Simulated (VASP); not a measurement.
# Cu3Sb2 (P6/mmm) in VASP: single point with PBE

Aim: the single point of Cu3Sb2 with PBE.

All numbers are computed with VASP 6.6.1; they aren't measurements. Logs are shortened: lines on timing, memory, paths and dates and some standing lists are left out, and cuts for length are marked.

**1. The cell of the first run**

The structure is hexagonal, space group P6/mmm (No. 191). The conventional cell has a = 4.763 Å, b = 4.763 Å, c = 5.454 Å, α = 90.00°, β = 90.00°, γ = 120.00°. Cu (site symmetry -6m2) has 2 Sb at 2.73 Å and 6 Cu at 2.75 Å within 3.6 Å. Cu (site symmetry 6/mmm) has 6 Cu at 2.75 Å within 3.6 Å. Sb (site symmetry -6m2) has 2 Cu at 2.73 Å and 3 Sb at 2.75 Å within 3.6 Å.

The cell was generated, and may not be a known phase.

**2. Single point, PBE**

INCAR reads:

```
SYSTEM = Cu3Sb2
  PREC = Accurate
  ENCUT = 600
  EDIFF = 1E-6
  ISMEAR = 0
  SIGMA = 0.1
  LREAL = .FALSE.
  LASPH = .TRUE.
  NELM = 120
  ALGO = Normal
  ISIF = 2
  LWAVE = .FALSE.
  LCHARG = .TRUE.
  GGA = PE
  LELF = .TRUE.
  LVHAR = .TRUE.
  NBANDS = 30
  GGA_COMPAT = .FALSE.
```

KPOINTS reads:

```
Automatic mesh
0
G
  3 3 4
  0 0 0
```

POSCAR reads:

```
Cu3Sb2
1.0
    4.7634638437      0.0000000000      0.0000000000
   -2.3817319219      4.1252806987      0.0000000000
    0.0000000000      0.0000000000      5.4537211356
Cu Sb
3 2
Direct
    0.3333333333      0.6666666667      0.0000000000
    0.6666666667      0.3333333333      0.0000000000
    0.0000000000      0.0000000000      0.0000000000
    0.3333333333      0.6666666667      0.5000000000
    0.6666666667      0.3333333333      0.5000000000
```

Potentials or basis: VASP PAW PBE potentials, release 64 (Cu, Sb).

On the command line:

```console
$ cat potpaw_PBE.64/Cu/POTCAR potpaw_PBE.64/Sb/POTCAR > POTCAR
$ mpirun -np 1 vasp_std > vasp.out
```

OUTCAR:

```text
SYSTEM = Cu3Sb2
   PREC = Accurate
   ENCUT = 600
   EDIFF = 1E-6
   ISMEAR = 0
   LREAL = .FALSE.
   LASPH = .TRUE.
   NELM = 120
   ISIF = 2
   GGA = PE

 ion  position               nearest neighbor table
   1  0.333  0.667  0.000-   4 2.73   4 2.73   2 2.75   3 2.75   2 2.75   3 2.75   3 2.75   2 2.75

   2  0.667  0.333  0.000-   5 2.73   5 2.73   1 2.75   3 2.75   1 2.75   3 2.75   3 2.75   1 2.75

   3  0.000  0.000  0.000-   1 2.75   2 2.75   2 2.75   1 2.75   2 2.75   1 2.75
   4  0.333  0.667  0.500-   1 2.73   1 2.73   5 2.75   5 2.75   5 2.75
   5  0.667  0.333  0.500-   2 2.73   2 2.73   4 2.75   4 2.75   4 2.75

  LATTYP: Found a hexagonal cell.
 ALAT       =     4.7634638437
 C/A-ratio  =     1.1449065878

  Lattice vectors:

 A1 = (   4.7634638437,   0.0000000000,   0.0000000000)
 A2 = (  -2.3817319219,   4.1252806987,   0.0000000000)
 A3 = (   0.0000000000,   0.0000000000,   5.4537211356)

Analysis of symmetry for initial positions (statically):
=====================================================================
 Subroutine PRICEL returns:
 Original cell was already a primitive cell.

 Routine SETGRP: Setting up the symmetry group for a
 hexagonal supercell.

 Subroutine GETGRP returns: Found 24 space group operations
 (whereof 24 operations were pure point group operations)
 out of a pool of 24 trial point group operations.

The static configuration has the point symmetry D_6h.

Analysis of symmetry for dynamics (positions and initial velocities):
=====================================================================
 Subroutine PRICEL returns:
 Original cell was already a primitive cell.

 Routine SETGRP: Setting up the symmetry group for a
 hexagonal supercell.

 Subroutine GETGRP returns: Found 24 space group operations
 (whereof 24 operations were pure point group operations)
 out of a pool of 24 trial point group operations.

The dynamic configuration has the point symmetry D_6h.

 Subroutine INISYM returns: Found 24 space group operations
 (whereof 24 operations are pure point group operations),
 and found     1 'primitive' translations

----------------------------------------------------------------------------------------

                                     Primitive cell

  volume of cell :     107.1690

  direct lattice vectors                    reciprocal lattice vectors
     4.763463844  0.000000000  0.000000000     0.209931267  0.121203874  0.000000000
    -2.381731922  4.125280699  0.000000000     0.000000000  0.242407747  0.000000000
     0.000000000  0.000000000  5.453721136     0.000000000  0.000000000  0.183361044

  length of vectors
     4.763463844  4.763463844  5.453721136     0.242407747  0.242407747  0.183361044

  position of ions in fractional coordinates (direct lattice)
     0.333333333  0.666666667  0.000000000
     0.666666667  0.333333333  0.000000000
     0.000000000  0.000000000  0.000000000
     0.333333333  0.666666667  0.500000000
     0.666666667  0.333333333  0.500000000

  ion indices of the primitive-cell ions
   primitive index   ion index
                 1           1
                 2           2
                 3           3
                 4           4
                 5           5

----------------------------------------------------------------------------------------

 KPOINTS: Automatic mesh

Automatic generation of k-mesh.
 Grid dimensions read from file:
 generate k-points for:    3    3    4

 Generating k-lattice:

  Cartesian coordinates                     Fractional coordinates (reciprocal lattice)
     0.069977089  0.040401291  0.000000000     0.333333333  0.000000000  0.000000000
     0.000000000  0.080802582  0.000000000     0.000000000  0.333333333  0.000000000
     0.000000000  0.000000000  0.045840261     0.000000000  0.000000000  0.250000000

  Length of vectors
     0.080802582  0.080802582  0.045840261

  Shift w.r.t. Gamma in fractional coordinates (k-lattice)
     0.000000000  0.000000000  0.000000000

 Subroutine IBZKPT returns following result:
 ===========================================

 Found      9 irreducible k-points:

 Following reciprocal coordinates:
            Coordinates               Weight
  0.000000  0.000000  0.000000      1.000000
  0.333333  0.000000  0.000000      6.000000
  0.333333  0.333333  0.000000      2.000000
  0.000000  0.000000  0.250000      2.000000
  0.333333  0.000000  0.250000     12.000000
  0.333333  0.333333  0.250000      4.000000
  0.000000  0.000000  0.500000      1.000000
  0.333333  0.000000  0.500000      6.000000
  0.333333  0.333333  0.500000      2.000000
   k-points           NKPTS =      9   k-points in BZ     NKDIM =      9   number of bands    NBANDS=     30
   number of dos      NEDOS =    301   number of ions     NIONS =      5
   total plane-waves  NPLWV =  76800
   dimension x,y,z NGX =    40 NGY =   40 NGZ =   48
   dimension x,y,z NGXF=    80 NGYF=   80 NGZF=   96
   ions per type =               3   2
   NGX,Y,Z   is equivalent  to a cutoff of  13.96, 13.96, 14.63 a.u.
   NGXF,Y,Z  is equivalent  to a cutoff of  27.92, 27.92, 29.26 a.u.
 SYSTEM =  Cu3Sb2
   PREC   = accura    normal or accurate (medium, high low for compatibility)
   ISTART =      0    job   : 0-new  1-cont  2-samecut
   ICHARG =      2    charge: 1-file 2-atom 10-const
   ISPIN  =      1    spin polarized calculation?
   LNONCOLLINEAR =      F non collinear calculations
   LSORBIT =      F    spin-orbit coupling
   LASPH  =      T    aspherical Exc in radial PAW
   ENCUT  =  600.0 eV  44.10 Ry    6.64 a.u.   9.51  9.51 10.89*2*pi/ulx,y,z
   NELM   =    120;   NELMIN=  2; NELMDL= -5     # of ELM steps
   EDIFF  = 0.1E-05   stopping-criterion for ELM
   LREAL  =      F    real-space projection
   EDIFFG = 0.1E-04   stopping-criterion for IOM
   NSW    =      0    number of steps for IOM
   IBRION =     -1    ionic relax: 0-MD 1-quasi-New 2-CG
   NFREE  =      0    steps in history (QN), initial steepest desc. (CG)
   ISIF   =      2    stress and relaxation
   ISYM   =      2    0-nonsym 1-usesym 2-fastsym
   POTIM  = 0.5000    time-step for ionic-motion
   TEBEG  =    0.0;   TEEND  =   0.0 temperature during run
   PSTRESS=    0.0 pullay stress
   NELECT =      43.0000    total number of electrons
   NUPDOWN=      -1.0000    fix difference up-down
   EMIN   =  10.00;   EMAX   =-10.00  energy-range for DOS
   EFERMI =   0.00;   METHOD = LEGACY
   ISMEAR =     0;   SIGMA  =   0.10  broadening in eV -4-tet -1-fermi 0-gaus
   EFERMI_NEDOS =   21; number of points for ismear=-14 and -15
   IALGO  =     38    algorithm
   IMIX   =      4    mixing-type and parameters
     AMIX     =   0.40;   BMIX     =  1.00
     AMIX_MAG =   1.60;   BMIX_MAG =  1.00
  volume/ion in A,a.u.               =      21.43       144.64
  Fermi-wavevector in a.u.,A,eV,Ry     =   1.207465  2.281778 19.836909  1.457972
  Thomas-Fermi vector in A             =   2.343102
   LORBIT       =      0    0 simple, 1 ext, 2 COOP (PROOUT), +10 PAW based schemes
   GGA     = PE    functional components
   LHFCALC =     F    Hartree Fock is set to
   AEXX    =    0.0000 exact exchange contribution
   IVDW    =     0    specifies the selected vdW correction
   LEPSILON=     F    determine dielectric tensor
   LRPA    =     F    only Hartree local field effects (RPA)
 non-spin polarized calculation
 Gauss-broadening in eV      SIGMA  =   0.10
  energy-cutoff  :      600.00
  volume of cell :      107.17
 maximum number of plane-waves:      3621
 NGX is ok and might be reduce to    40

 number of electron      42.9999990 magnetization

 Free energy of the ion-electron system (eV)
  ---------------------------------------------------
  ext. energy  EPLUGINS =         0.00000000
  ---------------------------------------------------
  free energy    TOTEN  =       -17.27410517 eV

  energy without entropy =      -17.25912284  energy(sigma->0) =      -17.26661400

 E-fermi :   6.1480     XC(G=0): -10.1955

 val. band max:        6.1002982606   @ k =   0.3333   0.0000   0.2500
 cond. band min:       6.4395912447   @ k =   0.3333   0.0000   0.0000
 fundamental gap:      0.3392929842
 Fermi energy:         6.1479898157

 k-point     1 :       0.0000    0.0000    0.0000
  band No.  band energies     occupation
      1      -6.3883      2.00000
      2       0.2763      2.00000
      3       1.2564      2.00000
      4       1.7363      2.00000
      5       2.5163      2.00000
      6       2.5163      2.00000
[... 22 lines left out ...]
     29      11.7519      0.00000
     30      11.8797      0.00000

 k-point     2 :       0.3333    0.0000    0.0000
  band No.  band energies     occupation
      1      -5.5714      2.00000
      2      -2.5202      2.00000
      3       1.8022      2.00000
      4       2.0868      2.00000
      5       2.3288      2.00000
      6       2.8552      2.00000
[... 22 lines left out ...]
     29      12.2823      0.00000
     30      13.4895      0.00000

 k-point     3 :       0.3333    0.3333    0.0000
  band No.  band energies     occupation
      1      -4.2508      2.00000
      2      -4.2508      2.00000
      3       0.4891      2.00000
      4       2.8888      2.00000
      5       2.9063      2.00000
      6       2.9063      2.00000
[... 22 lines left out ...]
     29      14.6690      0.00000
     30      14.6690      0.00000

 k-point     4 :       0.0000    0.0000    0.2500
  band No.  band energies     occupation
      1      -6.3072      2.00000
      2      -0.0830      2.00000
      3       0.4634      2.00000
      4       2.4153      2.00000
      5       2.4153      2.00000
      6       2.4491      2.00000
[... 121 lines left out ...]
     29      10.1500      0.00000
     30      10.5090      0.00000

 k-point     8 :       0.3333    0.0000    0.5000
  band No.  band energies     occupation
      1      -5.4078      2.00000
      2      -2.3265      2.00000
      3       0.1819      2.00000
      4       1.6364      2.00000
      5       2.4605      2.00000
      6       2.8122      2.00000
[... 22 lines left out ...]
     29      12.9500      0.00000
     30      13.8432      0.00000

 k-point     9 :       0.3333    0.3333    0.5000
  band No.  band energies     occupation
      1      -4.0873      2.00000
      2      -4.0873      2.00000
      3       0.6522      2.00000
      4       1.4741      2.00000
      5       1.4741      2.00000
      6       2.6963      2.00000
[... 22 lines left out ...]
     29      12.7804      0.00000
     30      13.3294      0.00000

------------------------ aborting loop because EDIFF is reached ----------------------------------------

  FORCE on cell =-STRESS in cart. coord.  units (eV):
  Direction    XX          YY          ZZ          XY          YZ          ZX
  --------------------------------------------------------------------------------------
  -------------------------------------------------------------------------------------
  Total        0.1266890      0.1266890      0.2123084     -0.0000000      0.0000000      0.0000000
  in kB        1.8940006      1.8940006      3.1740113     -0.0000000      0.0000000      0.0000000
  external PRESSURE =       2.3206708 kB  Pullay stress =       0.0000000 kB

 VOLUME and BASIS-vectors are now :
 -----------------------------------------------------------------------------
  energy-cutoff  :      600.00
  volume of cell :      107.17
      direct lattice vectors                 reciprocal lattice vectors
     4.763463844  0.000000000  0.000000000     0.209931267  0.121203874  0.000000000
    -2.381731922  4.125280699  0.000000000     0.000000000  0.242407747  0.000000000
     0.000000000  0.000000000  5.453721136     0.000000000  0.000000000  0.183361044

 POSITION                                       TOTAL-FORCE (eV/Angst)
 -----------------------------------------------------------------------------------
     -0.00000      2.75019      0.00000         0.000000     -0.000000      0.000000
      2.38173      1.37509      0.00000        -0.000000      0.000000      0.000000
      0.00000      0.00000      0.00000         0.000000      0.000000      0.000000
     -0.00000      2.75019      2.72686         0.000000      0.000000      0.000000
      2.38173      1.37509      2.72686        -0.000000     -0.000000     -0.000000
 -----------------------------------------------------------------------------------
    total drift:                                0.000000     -0.000000     -0.000000

  FREE ENERGIE OF THE ION-ELECTRON SYSTEM (eV)
  ---------------------------------------------------
  free  energy   TOTEN  =       -17.2741051707 eV

  energy  without entropy=      -17.2591228360  energy(sigma->0) =      -17.26661400
```

Wall time 72 s (1 thread of Intel Xeon (Emerald Rapids), shared host); peak memory 0.26 GiB.

What came out:

```
Free energy            : -17.2741 eV
Pressure               : 0.2 GPa
Band gap on the k mesh : zero (an odd number of electrons rules out a gap without spin polarisation)
```

Caveat: the k points lie up to 0.51 Å⁻¹ apart, too coarse for converged energies and pressures of a metal; spin-orbit coupling is left out, which moves the levels of the heavy elements.

The gap in the log of VASP goes by the Fermi energy; the results here count the filled bands.